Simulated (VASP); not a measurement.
# FeSi3 (P6_3/mmc) in VASP: further runs, part 2 of 2

VASP 6.6.1.

### 4 Single point, PBE, collinear spin, ferromagnetic start

This run uses another cell than the first one, of 12.87 Å³/atom.

INCAR reads:

```
SYSTEM = FeSi3
ALGO = Normal ; EDIFF = 1E-6
ENCUT = 600 ; GGA = PE
GGA_COMPAT = .False. ; ISIF = 2
ISMEAR = 0 ; ISPIN = 2
LASPH = .True. ; LCHARG = .False.
LMAXMIX = 4 ; LORBIT = 11
LREAL = .False. ; LWAVE = .False.
MAGMOM = 0.96 0.96 0 0 0 0 0 0 ; NBANDS = 34
NELM = 200 ; PREC = Accurate
SIGMA = 0.1
```

KPOINTS reads:

```
k-points
0
Gamma
  6 6 2
  0 0 0
```

POSCAR reads:

```
FeSi3
1.0
    4.0876814574      0.0000000000      0.0000000000
   -2.0438407287      3.5400359847      0.0000000000
    0.0000000000      0.0000000000      7.1153016558
Fe Si
2 6
Direct
    0.3333333333      0.6666666667      0.2500000000
    0.6666666667      0.3333333333      0.7500000000
    0.0000000000      0.0000000000      0.2500000000
    0.0000000000      0.0000000000      0.7500000000
    0.3333333333      0.6666666667      0.5784156108
    0.6666666667      0.3333333333      0.0784156108
    0.3333333333      0.6666666667      0.9215843892
    0.6666666667      0.3333333333      0.4215843892
```

Potentials or basis: VASP PAW PBE potentials, release 64 (Fe, Si).

Started as:

```
cat potpaw_PBE.64/Fe/POTCAR potpaw_PBE.64/Si/POTCAR > POTCAR
mpirun -np 1 vasp_std > vasp.out
```

OUTCAR:

```text
SYSTEM = FeSi3
   EDIFF = 1E-6
   ENCUT = 600
   GGA = PE
   ISIF = 2
   ISMEAR = 0
   ISPIN = 2
   LASPH = .True.
   LORBIT = 11
   LREAL = .False.
   NELM = 200
   PREC = Accurate

 ion  position               nearest neighbor table
   1  0.333  0.667  0.250-   5 2.34   7 2.34   3 2.36   3 2.36   3 2.36   6 2.66   8 2.66   6 2.66
                             8 2.66   8 2.66   6 2.66
   2  0.667  0.333  0.750-   6 2.34   8 2.34   4 2.36   4 2.36   4 2.36   7 2.66   5 2.66   7 2.66
                             5 2.66   5 2.66   7 2.66
   3  0.000  0.000  0.250-   1 2.36   1 2.36   1 2.36   8 2.66   6 2.66   8 2.66   6 2.66   8 2.66
                             6 2.66
[... 1234 lines left out ...]
     -0.00000      2.36002      4.11560         0.000000     -0.000000      0.002552
      2.04384      1.18001      0.55795         0.000000     -0.000000      0.002552
     -0.00000      2.36002      6.55735         0.000000     -0.000000     -0.002552
      2.04384      1.18001      2.99970         0.000000      0.000000     -0.002552
 -----------------------------------------------------------------------------------
    total drift:                               -0.000000      0.000000      0.000000

  FREE ENERGIE OF THE ION-ELECTRON SYSTEM (eV)
  ---------------------------------------------------
  free  energy   TOTEN  =       -48.5128668491 eV

  energy  without entropy=      -48.4955811336  energy(sigma->0) =      -48.50422399

 total charge

# of ion       s       p       d       tot
------------------------------------------
    1        0.440   0.627   6.552   7.619
    2        0.440   0.627   6.552   7.619
    3        0.778   0.837   0.000   1.615
    4        0.778   0.837   0.000   1.615
    5        0.798   0.766   0.000   1.563
    6        0.798   0.766   0.000   1.563
    7        0.798   0.766   0.000   1.563
    8        0.798   0.766   0.000   1.563
--------------------------------------------------
tot          5.626   5.991  13.103  24.721

 magnetization (x)

# of ion       s       p       d       tot
------------------------------------------
    1       -0.000  -0.000  -0.000  -0.000
    2       -0.000  -0.000  -0.000  -0.000
    3       -0.000   0.000   0.000   0.000
    4       -0.000   0.000   0.000   0.000
    5       -0.000   0.000   0.000   0.000
    6       -0.000   0.000   0.000   0.000
    7       -0.000   0.000   0.000   0.000
    8       -0.000   0.000   0.000   0.000
--------------------------------------------------
tot         -0.000   0.000  -0.000  -0.000
```

OSZICAR:

```text
N       E                     dE             d eps       ncg     rms          rms(c)
DAV:   1     0.244216573375E+03    0.24422E+03   -0.17223E+04  1904   0.126E+03
[... 11 lines left out ...]
DAV:  13    -0.485134578224E+02    0.29416E-03   -0.24506E-04  2740   0.111E-01    0.427E-01
DAV:  14    -0.485129830713E+02    0.47475E-03   -0.42363E-04  2960   0.231E-01    0.207E-01
DAV:  15    -0.485129167602E+02    0.66311E-04   -0.78415E-05  3004   0.660E-02    0.130E-01
DAV:  16    -0.485128833186E+02    0.33442E-04   -0.19232E-05  2752   0.497E-02    0.745E-02
DAV:  17    -0.485128719451E+02    0.11373E-04   -0.10677E-05  2316   0.296E-02    0.397E-02
DAV:  18    -0.485128669452E+02    0.50000E-05   -0.10353E-05  2462   0.293E-02    0.792E-03
DAV:  19    -0.485128668491E+02    0.96057E-07   -0.12306E-06  1148   0.940E-03
   1 F= -.48512867E+02 E0= -.48504224E+02  d E =-.172857E-01  mag=    -0.0000
```

It took 4.7 min on 1 thread of Intel Xeon 8259CL, shared host; peak memory 0.37 GiB.

What came out:

* Free energy: -48.5129 eV
* Pressure: 0.0 GPa
* Band gap on the k mesh: zero (filled and empty bands overlap)
* Net moment: 0.00 μB per cell
* Valence electrons inside the program's atomic spheres: Fe 7.62; Si 1.61, 1.56 (each value once)

Forces on the atoms (eV/Å):
```
Fe   0.000  0.000  0.000
Fe   0.000  0.000  0.000
Si   0.000  0.000  0.000
Si   0.000  0.000  0.000
Si   0.000  0.000  0.003
Si   0.000  0.000  0.003
Si   0.000  0.000 -0.003
Si   0.000  0.000 -0.003
```

Caveat: the k points lie up to 0.44 Å⁻¹ apart, too coarse for converged energies and pressures of a metal.

### 5 Relaxation of cell and atoms, PBE

This run uses another cell than the first one, of 12.87 Å³/atom.

INCAR reads:

```
PREC     = Accurate       # precision mode
ENCUT    = 600            # plane-wave cutoff, eV
EDIFF    = 1E-7           # SCF threshold, eV
ISMEAR   = 0              # smearing method
SIGMA    = 0.1            # smearing width, eV
LREAL    = F              # projectors in reciprocal space
LASPH    = T              # aspherical terms in the spheres
NELM     = 120            # most SCF steps
ALGO     = Normal         # electronic algorithm
ISIF     = 3              # what is computed and relaxed
LWAVE    = F              # write WAVECAR
LCHARG   = F              # write CHGCAR
GGA      = PE             # functional
IBRION   = 2              # ionic algorithm
NSW      = 90             # ionic steps
EDIFFG   = -0.04          # ionic threshold
GGA_COMPAT= F            
NELMIN   = 4
```

KPOINTS reads:

```
Automatic mesh
0
Gamma
  6 6 4
```

POSCAR is that of step 4.

Started as:

```
cat potpaw_PBE.64/Fe/POTCAR potpaw_PBE.64/Si/POTCAR > POTCAR
mpirun -np 1 vasp_std > vasp.out
```

Wall time 3.6 min (1 thread of Intel Xeon 8259CL, shared host); peak memory 0.3 GiB.

The run converged. Its results:

* Free energy: -48.5963 eV
* Relaxed volume: 12.94 Å³/atom
* Relaxed cell: a = 4.086 Å, b = 4.086 Å, c = 7.158 Å, α = 90.00°, β = 90.00°, γ = 120.00°
* Space group after relaxing (to 0.1 Å): P6_3/mmc (No. 194)
* Energy gained by relaxing: 0.4 meV/atom
* Ionic steps: 2
* Pressure after relaxing: -0.3 GPa
* Largest force after relaxing: 0.011 eV/Å
* Band gap on the k mesh: zero (bands 20 and 21 overlap by 1.69 eV)

Forces on the atoms (eV/Å):
```
Fe   0.000  0.000  0.000
Fe   0.000  0.000  0.000
Si   0.000  0.000  0.000
Si   0.000  0.000  0.000
Si   0.000  0.000 -0.011
Si   0.000  0.000 -0.011
Si   0.000  0.000  0.011
Si   0.000  0.000  0.011
```

Stress tensor (GPa, compression positive):
```
-0.46  0.00  0.00
 0.00 -0.46  0.00
 0.00  0.00  0.11
```

The path:
```csv
step,energy change (eV),largest force (eV/Å),pressure (GPa),volume (Å³)
1,0.0000,0.0060,0.46,102.96
2,-0.0033,0.0110,-0.27,103.51
```

Final structure:
```
Fe Si
1.0
     4.08617    0.00000    0.00000
    -2.04309    3.53873    0.00000
     0.00000    0.00000    7.15848
Fe Si
2 6
Direct
  0.33333 0.66667 0.25000
  0.66667 0.33333 0.75000
  0.00000 0.00000 0.25000
  0.00000 0.00000 0.75000
  0.33333 0.66667 0.57846
  0.66667 0.33333 0.07846
  0.33333 0.66667 0.92154
  0.66667 0.33333 0.42154
```

Levels at points of the mesh, in eV from the Fermi level:
| k point | band 17 | band 18 | band 19 | band 20 | band 21 | band 22 | band 23 | band 24 |
| --- | --- | --- | --- | --- | --- | --- | --- | --- |
| (0.00, 0.00, 0.00) | -2.06 | -1.73 | -0.06 | 0.42 | 0.42 | 0.97 | 1.14 | 1.14 |
| (0.50, 0.00, 0.00) | -2.03 | -1.99 | -1.49 | 0.11 | 0.85 | 0.85 | 1.02 | 1.21 |
| (0.00, 0.00, 0.50) | -1.11 | -1.11 | -1.11 | -1.11 | 1.07 | 1.07 | 1.15 | 1.15 |
| (0.50, 0.00, 0.50) | -2.03 | -2.03 | -0.51 | -0.51 | 0.16 | 0.16 | 1.60 | 1.60 |

Caveat: the run has no spin polarisation.

### 6 Summary

```tsv
task	spin	cell	k mesh	gap on the mesh (eV)	pressure (GPa)
single point	off	a = 4.079, b = 4.079, c = 7.166 Å, angles 90.0, 90.0, 120.0°, 8 atoms	6 × 6 × 4	none	0.1
single point	off	a = 4.084, b = 4.084, c = 7.155 Å, angles 90.0, 90.0, 120.0°, 8 atoms	12 × 12 × 6	none	0.0
single point	collinear, ferromagnetic start	a = 4.088, b = 4.088, c = 7.115 Å, angles 90.0, 90.0, 120.0°, 8 atoms	6 × 6 × 2	none	0.0
relaxation of cell and atoms	off	relaxed from a = 4.088, b = 4.088, c = 7.115 Å, angles 90.0, 90.0, 120.0°, 8 atoms	6 × 6 × 4	none	-0.3
```

Alike in all rows: level PBE; potentials or basis VASP PAW PBE potentials, release 64 (Fe, Si); cutoff (eV) 600; smearing gaussian 0.1 eV.

Caveats: some runs use coarse meshes.

Absolute energies hang on the potentials; compare differences alone.
